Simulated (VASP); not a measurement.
# NbSi (rocksalt type) (Fm-3m) in VASP: a series of runs

The runs below take NbSi (rocksalt type) through single point, with PBE.

Everything below comes from runs of VASP 6.6.1. Logs are shortened: lines on timing, memory, paths and dates and some standing lists are left out, and cuts for length are marked.

## 1. The cell of the first run

Symmetry: Fm-3m, No. 225, cubic system. Conventional cell: a = 5.147 Å, b = 5.147 Å, c = 5.147 Å, α = 90.00°, β = 90.00°, γ = 90.00°. Within 3.4 Å of Nb (site symmetry m-3m) lie 6 Si at 2.57 Å. Si (site symmetry m-3m) has 6 Nb at 2.57 Å within 3.4 Å.

## 2. Single point, PBE

INCAR

```
SYSTEM = NbSi
PREC = Accurate
ENCUT = 520
EDIFF = 1E-7
ISMEAR = -1
SIGMA = 0.05
LREAL = .FALSE.
LASPH = .TRUE.
NELM = 80
ALGO = Normal
ISIF = 2
LWAVE = .FALSE.
LCHARG = .TRUE.
GGA = PE
LELF = .TRUE.
LVHAR = .TRUE.
NBANDS = 16
```

KPOINTS

```
regular mesh
0
G
  14 14 14
  0 0 0
```

POSCAR

```
NbSi
1.0
    0.0000000000      2.5736511623      2.5736511623
    2.5736511623      0.0000000000      2.5736511623
    2.5736511623      2.5736511623      0.0000000000
Nb Si
1 1
Direct
    0.0000000000      0.0000000000      0.0000000000
    0.5000000000      0.5000000000      0.5000000000
```

Potentials or basis: VASP PAW PBE potentials, release 64 (Nb_sv, Si).

Command:

```console
> cat potpaw_PBE.64/Nb_sv/POTCAR potpaw_PBE.64/Si/POTCAR > POTCAR
> mpirun -np 1 vasp_std > vasp.out
```

OUTCAR:

```text
SYSTEM = NbSi
   PREC = Accurate
   ENCUT = 520
   EDIFF = 1E-7
   ISMEAR = -1
   LREAL = .FALSE.
   LASPH = .TRUE.
   NELM = 80
   ISIF = 2
   GGA = PE

 ion  position               nearest neighbor table
   1  0.000  0.000  0.000-   2 2.57   2 2.57   2 2.57   2 2.57   2 2.57   2 2.57
   2  0.500  0.500  0.500-   1 2.57   1 2.57   1 2.57   1 2.57   1 2.57   1 2.57

  LATTYP: Found a face centered cubic cell.
 ALAT       =     5.1473023246

  Lattice vectors:

 A1 = (   0.0000000000,   2.5736511623,   2.5736511623)
 A2 = (   2.5736511623,   0.0000000000,   2.5736511623)
 A3 = (   2.5736511623,   2.5736511623,   0.0000000000)

Analysis of symmetry for initial positions (statically):
=====================================================================
 Subroutine PRICEL returns:
 Original cell was already a primitive cell.

 Routine SETGRP: Setting up the symmetry group for a
 face centered cubic supercell.

 Subroutine GETGRP returns: Found 48 space group operations
 (whereof 48 operations were pure point group operations)
 out of a pool of 48 trial point group operations.

The static configuration has the point symmetry O_h .

Analysis of symmetry for dynamics (positions and initial velocities):
=====================================================================
 Subroutine PRICEL returns:
 Original cell was already a primitive cell.

 Routine SETGRP: Setting up the symmetry group for a
 face centered cubic supercell.

 Subroutine GETGRP returns: Found 48 space group operations
 (whereof 48 operations were pure point group operations)
 out of a pool of 48 trial point group operations.

The dynamic configuration has the point symmetry O_h .

 Subroutine INISYM returns: Found 48 space group operations
 (whereof 48 operations are pure point group operations),
 and found     1 'primitive' translations

----------------------------------------------------------------------------------------

                                     Primitive cell

  volume of cell :      34.0941

  direct lattice vectors                    reciprocal lattice vectors
     0.000000000  2.573651162  2.573651162    -0.194276523  0.194276523  0.194276523
     2.573651162  0.000000000  2.573651162     0.194276523 -0.194276523  0.194276523
     2.573651162  2.573651162  0.000000000     0.194276523  0.194276523 -0.194276523

  length of vectors
     3.639692379  3.639692379  3.639692379     0.336496809  0.336496809  0.336496809

[... 79 lines left out ...]
   NELM   =     80;   NELMIN=  2; NELMDL= -5     # of ELM steps
   EDIFF  = 0.1E-06   stopping-criterion for ELM
   LREAL  =      F    real-space projection
   EDIFFG = 0.1E-05   stopping-criterion for IOM
   NSW    =      0    number of steps for IOM
   IBRION =     -1    ionic relax: 0-MD 1-quasi-New 2-CG
   NFREE  =      0    steps in history (QN), initial steepest desc. (CG)
   ISIF   =      2    stress and relaxation
   ISYM   =      2    0-nonsym 1-usesym 2-fastsym
   POTIM  = 0.5000    time-step for ionic-motion
   TEBEG  =    0.0;   TEEND  =   0.0 temperature during run
   PSTRESS=    0.0 pullay stress
   NELECT =      17.0000    total number of electrons
   NUPDOWN=      -1.0000    fix difference up-down
   EMIN   =  10.00;   EMAX   =-10.00  energy-range for DOS
   EFERMI =   0.00;   METHOD = LEGACY
   ISMEAR =    -1;   SIGMA  =   0.05  broadening in eV -4-tet -1-fermi 0-gaus
   EFERMI_NEDOS =   21; number of points for ismear=-14 and -15
   IALGO  =     38    algorithm
   IMIX   =      4    mixing-type and parameters
     AMIX     =   0.40;   BMIX     =  1.00
     AMIX_MAG =   1.60;   BMIX_MAG =  1.00
  volume/ion in A,a.u.               =      17.05       115.04
  Fermi-wavevector in a.u.,A,eV,Ry     =   1.298170  2.453185 22.929143  1.685244
  Thomas-Fermi vector in A             =   2.429515
   LORBIT       =      0    0 simple, 1 ext, 2 COOP (PROOUT), +10 PAW based schemes
   GGA     = PE    functional components
   LHFCALC =     F    Hartree Fock is set to
   AEXX    =    0.0000 exact exchange contribution
   IVDW    =     0    specifies the selected vdW correction
   LEPSILON=     F    determine dielectric tensor
   LRPA    =     F    only Hartree local field effects (RPA)
 non-spin polarized calculation
  energy-cutoff  :      520.00
  volume of cell :       34.09
 maximum number of plane-waves:       941
   NGX = 13   NGY = 13   NGZ = 13

 number of electron      17.0000002 magnetization

 Free energy of the ion-electron system (eV)
  ---------------------------------------------------
  ext. energy  EPLUGINS =         0.00000000
  ---------------------------------------------------
  free energy    TOTEN  =       -16.09785919 eV

  energy without entropy =      -16.08539250  energy(sigma->0) =      -16.09162584

 E-fermi :  10.3023     XC(G=0): -11.5924

 val. band max:       10.2938791968   @ k =   0.5000   0.2857   0.0714
 cond. band min:      10.3046471558   @ k =   0.2857   0.1429   0.0714
 fundamental gap:      0.0107679590
 Fermi energy:        10.3023378044

 k-point     1 :       0.0000    0.0000    0.0000
  band No.  band energies     occupation
      1     -45.0174      2.00000
      2     -21.0355      2.00000
      3     -21.0355      2.00000
      4     -21.0355      2.00000
      5      -0.4111      2.00000
      6       9.0186      2.00000
[... 433 lines left out ...]
      3     -21.0634      2.00000
      4     -21.0606      2.00000
      5       0.8755      2.00000
      6       6.8714      2.00000
[... 8 lines left out ...]
     15      20.0564      0.00000
     16      20.5880      0.00000

 [... further k-points ...]

------------------------ aborting loop because EDIFF is reached ----------------------------------------

  FORCE on cell =-STRESS in cart. coord.  units (eV):
  Direction    XX          YY          ZZ          XY          YZ          ZX
  --------------------------------------------------------------------------------------
  -------------------------------------------------------------------------------------
  Total       -0.0325641     -0.0325641     -0.0325641      0.0000000      0.0000000      0.0000000
  in kB       -1.5302793     -1.5302793     -1.5302793      0.0000000      0.0000000      0.0000000
  external PRESSURE =      -1.5302793 kB  Pullay stress =       0.0000000 kB

 VOLUME and BASIS-vectors are now :
 -----------------------------------------------------------------------------
  energy-cutoff  :      520.00
  volume of cell :       34.09
      direct lattice vectors                 reciprocal lattice vectors
     0.000000000  2.573651162  2.573651162    -0.194276523  0.194276523  0.194276523
     2.573651162  0.000000000  2.573651162     0.194276523 -0.194276523  0.194276523
     2.573651162  2.573651162  0.000000000     0.194276523  0.194276523 -0.194276523

 POSITION                                       TOTAL-FORCE (eV/Angst)
 -----------------------------------------------------------------------------------
      0.00000      0.00000      0.00000         0.000000      0.000000      0.000000
      2.57365      2.57365      2.57365        -0.000000      0.000000      0.000000
 -----------------------------------------------------------------------------------
    total drift:                               -0.000000      0.000000      0.000000

  FREE ENERGIE OF THE ION-ELECTRON SYSTEM (eV)
  ---------------------------------------------------
  free  energy   TOTEN  =       -16.0978591872 eV

  energy  without entropy=      -16.0853924957  energy(sigma->0) =      -16.09162584
```

OSZICAR:

```text
N       E                     dE             d eps       ncg     rms          rms(c)
DAV:   1     0.121132601938E+03    0.12113E+03   -0.82971E+03  3336   0.994E+02
DAV:   2    -0.120069249576E+02   -0.13314E+03   -0.12619E+03  4080   0.332E+02
DAV:   3    -0.171894255559E+02   -0.51825E+01   -0.50387E+01  5504   0.546E+01
DAV:   4    -0.173693277197E+02   -0.17990E+00   -0.17976E+00  4048   0.950E+00
DAV:   5    -0.173745225096E+02   -0.51948E-02   -0.51943E-02  5440   0.156E+00    0.862E+00
DAV:   6    -0.160920412816E+02    0.12825E+01   -0.31835E+00  5496   0.160E+01    0.262E+00
DAV:   7    -0.160976460320E+02   -0.56048E-02   -0.12741E-01  3816   0.304E+00    0.163E+00
DAV:   8    -0.160978533472E+02   -0.20732E-03   -0.19830E-02  5960   0.976E-01    0.340E-01
DAV:   9    -0.160978076637E+02    0.45683E-04   -0.90728E-04  4264   0.211E-01    0.142E-01
DAV:  10    -0.160978631849E+02   -0.55521E-04   -0.18203E-04  4048   0.145E-01    0.137E-02
DAV:  11    -0.160978603701E+02    0.28148E-05   -0.69614E-06  5160   0.293E-02    0.798E-03
DAV:  12    -0.160978590510E+02    0.13191E-05   -0.86222E-07  4368   0.118E-02    0.281E-03
DAV:  13    -0.160978591727E+02   -0.12171E-06   -0.29935E-08  2520   0.213E-03    0.105E-03
DAV:  14    -0.160978591872E+02   -0.14562E-07   -0.58747E-09  2280   0.836E-04
   1 F= -.16097859E+02 E0= -.16091626E+02  d E =-.124667E-01
```

stdout:

```text
POSCAR found type information on POSCAR NbSi
 POSCAR found :  2 types and       2 ions
 scaLAPACK will be used
 LDA part: xc-table for (Slater+PW92), standard interpolation
 POSCAR, INCAR and KPOINTS ok, starting setup
 FFT: planning ... GRIDC
 FFT: planning ... GRID_SOFT
 FFT: planning ... GRID
 WAVECAR not read
 entering main loop
```

Wall time 57 s (1 thread of AMD EPYC 7R43 (Zen 3), shared host); peak memory 0.16 GiB.

What came out:

- Free energy: -16.0979 eV
- Pressure: -0.2 GPa
- Band gap on the k mesh: zero (an odd number of electrons rules out a gap without spin polarisation)

Caveat: an odd number of electrons without spin polarisation forces a metal; a magnetic or distorted state may lie lower.

## 3. Single point, PBE

INCAR

```
ALGO     = Normal         # electronic algorithm
EDIFF    = 1E-6           # SCF threshold, eV
ENCUT    = 520            # plane-wave cutoff, eV
GGA      = PE             # functional
ISIF     = 2              # what is computed and relaxed
ISMEAR   = -1             # smearing method
LASPH    = True           # aspherical terms in the spheres
LCHARG   = False          # write CHGCAR
LREAL    = False          # projectors in reciprocal space
LWAVE    = False          # write WAVECAR
NBANDS   = 16             # bands
NELM     = 80             # most SCF steps
PREC     = Accurate       # precision mode
SIGMA    = 0.05           # smearing width, eV
```

KPOINTS

```
k-points
0
Gamma
  14 14 14
```

POSCAR is that of step 2.

Potentials or basis: VASP PAW PBE potentials, release 64 (Nb_sv, Si).

Command:

```console
> cat potpaw_PBE.64/Nb_sv/POTCAR potpaw_PBE.64/Si/POTCAR > POTCAR
> mpirun -np 1 vasp_std > vasp.out
```

OUTCAR:

```text
EDIFF = 1E-6
   ENCUT = 520
   GGA = PE
   ISIF = 2
   ISMEAR = -1
   LASPH = True
   LREAL = False
   NELM = 80
   PREC = Accurate

 ion  position               nearest neighbor table
   1  0.000  0.000  0.000-   2 2.57   2 2.57   2 2.57   2 2.57   2 2.57   2 2.57
   2  0.500  0.500  0.500-   1 2.57   1 2.57   1 2.57   1 2.57   1 2.57   1 2.57

  LATTYP: Found a face centered cubic cell.
 ALAT       =     5.1473023246

  Lattice vectors:

 A1 = (   0.0000000000,   2.5736511623,   2.5736511623)
 A2 = (   2.5736511623,   0.0000000000,   2.5736511623)
 A3 = (   2.5736511623,   2.5736511623,   0.0000000000)

Analysis of symmetry for initial positions (statically):
=====================================================================
 Subroutine PRICEL returns:
 Original cell was already a primitive cell.

 Routine SETGRP: Setting up the symmetry group for a
 face centered cubic supercell.

 Subroutine GETGRP returns: Found 48 space group operations
 (whereof 48 operations were pure point group operations)
 out of a pool of 48 trial point group operations.

The static configuration has the point symmetry O_h .

Analysis of symmetry for dynamics (positions and initial velocities):
=====================================================================
 Subroutine PRICEL returns:
 Original cell was already a primitive cell.

 Routine SETGRP: Setting up the symmetry group for a
 face centered cubic supercell.

 Subroutine GETGRP returns: Found 48 space group operations
 (whereof 48 operations were pure point group operations)
 out of a pool of 48 trial point group operations.

The dynamic configuration has the point symmetry O_h .

 Subroutine INISYM returns: Found 48 space group operations
 (whereof 48 operations are pure point group operations),
 and found     1 'primitive' translations

----------------------------------------------------------------------------------------

                                     Primitive cell

  volume of cell :      34.0941
[... 108 lines left out ...]
     AMIX     =   0.40;   BMIX     =  1.00
     AMIX_MAG =   1.60;   BMIX_MAG =  1.00
  volume/ion in A,a.u.               =      17.05       115.04
  Fermi-wavevector in a.u.,A,eV,Ry     =   1.298170  2.453185 22.929143  1.685244
  Thomas-Fermi vector in A             =   2.429515
   LORBIT       =      0    0 simple, 1 ext, 2 COOP (PROOUT), +10 PAW based schemes
   GGA     = PE    functional components
   LHFCALC =     F    Hartree Fock is set to
   AEXX    =    0.0000 exact exchange contribution
   IVDW    =     0    specifies the selected vdW correction
   LEPSILON=     F    determine dielectric tensor
   LRPA    =     F    only Hartree local field effects (RPA)
 non-spin polarized calculation
  energy-cutoff  :      520.00
  volume of cell :       34.09
 maximum number of plane-waves:       941
   NGX = 13   NGY = 13   NGZ = 13

 number of electron      17.0000002 magnetization

 Free energy of the ion-electron system (eV)
  ---------------------------------------------------
  ext. energy  EPLUGINS =         0.00000000
  ---------------------------------------------------
  free energy    TOTEN  =       -16.09785914 eV

  energy without entropy =      -16.08539242  energy(sigma->0) =      -16.09162578

 E-fermi :  10.3023     XC(G=0): -11.5924

 val. band max:       10.2938582425   @ k =   0.5000   0.2857   0.0714
 cond. band min:      10.3046203085   @ k =   0.2857   0.1429   0.0714
 fundamental gap:      0.0107620660
 Fermi energy:        10.3023147810

 k-point     1 :       0.0000    0.0000    0.0000
  band No.  band energies     occupation
      1     -45.0174      2.00000
      2     -21.0356      2.00000
      3     -21.0356      2.00000
      4     -21.0356      2.00000
      5      -0.4111      2.00000
      6       9.0186      2.00000
[... 433 lines left out ...]
      3     -21.0635      2.00000
      4     -21.0606      2.00000
      5       0.8755      2.00000
      6       6.8713      2.00000
[... 8 lines left out ...]
     15      20.0564      0.00000
     16      20.5880      0.00000

 [... further k-points ...]

------------------------ aborting loop because EDIFF is reached ----------------------------------------

  FORCE on cell =-STRESS in cart. coord.  units (eV):
  Direction    XX          YY          ZZ          XY          YZ          ZX
  --------------------------------------------------------------------------------------
  -------------------------------------------------------------------------------------
  Total       -0.0325908     -0.0325908     -0.0325908      0.0000000      0.0000000      0.0000000
  in kB       -1.5315344     -1.5315344     -1.5315344      0.0000000      0.0000000      0.0000000
  external PRESSURE =      -1.5315344 kB  Pullay stress =       0.0000000 kB

 VOLUME and BASIS-vectors are now :
 -----------------------------------------------------------------------------
  energy-cutoff  :      520.00
  volume of cell :       34.09
      direct lattice vectors                 reciprocal lattice vectors
     0.000000000  2.573651162  2.573651162    -0.194276523  0.194276523  0.194276523
     2.573651162  0.000000000  2.573651162     0.194276523 -0.194276523  0.194276523
     2.573651162  2.573651162  0.000000000     0.194276523  0.194276523 -0.194276523

 POSITION                                       TOTAL-FORCE (eV/Angst)
 -----------------------------------------------------------------------------------
      0.00000      0.00000      0.00000         0.000000     -0.000000      0.000000
      2.57365      2.57365      2.57365         0.000000      0.000000     -0.000000
 -----------------------------------------------------------------------------------
    total drift:                               -0.000000      0.000000      0.000000

  FREE ENERGIE OF THE ION-ELECTRON SYSTEM (eV)
  ---------------------------------------------------
  free  energy   TOTEN  =       -16.0978591450 eV

  energy  without entropy=      -16.0853924217  energy(sigma->0) =      -16.09162578
```

stdout:

```text
POSCAR found type information on POSCAR NbSi
 POSCAR found :  2 types and       2 ions
 scaLAPACK will be used
 LDA part: xc-table for (Slater+PW92), standard interpolation
 POSCAR, INCAR and KPOINTS ok, starting setup
 FFT: planning ... GRIDC
 FFT: planning ... GRID_SOFT
 FFT: planning ... GRID
 WAVECAR not read
 entering main loop
```

Run time: 52 s. Hardware: 1 thread of AMD EPYC 7R43 (Zen 3), shared host; peak memory 0.15 GiB.

Results:

```
Free energy            : -16.0979 eV
Pressure               : -0.2 GPa
Band gap on the k mesh : zero (an odd number of electrons rules out a gap without spin polarisation)
```

Levels at points of the mesh, in eV from the Fermi level:
| k point | band 5 | band 6 | band 7 | band 8 | band 9 | band 10 | band 11 | band 12 |
| --- | --- | --- | --- | --- | --- | --- | --- | --- |
| (0.00, 0.00, 0.00) | -10.71 | -1.28 | -1.28 | -1.28 | -0.75 | -0.75 | 2.37 | 2.37 |
| (0.50, 0.00, 0.00) | -7.28 | -5.95 | -3.23 | -3.23 | 1.25 | 1.25 | 2.48 | 4.32 |
| (0.50, 0.50, 0.00) | -8.45 | -3.54 | -3.21 | -0.01 | -0.01 | 0.31 | 1.92 | 1.92 |

Caveat: an odd number of electrons without spin polarisation forces a metal; a magnetic or distorted state may lie lower.
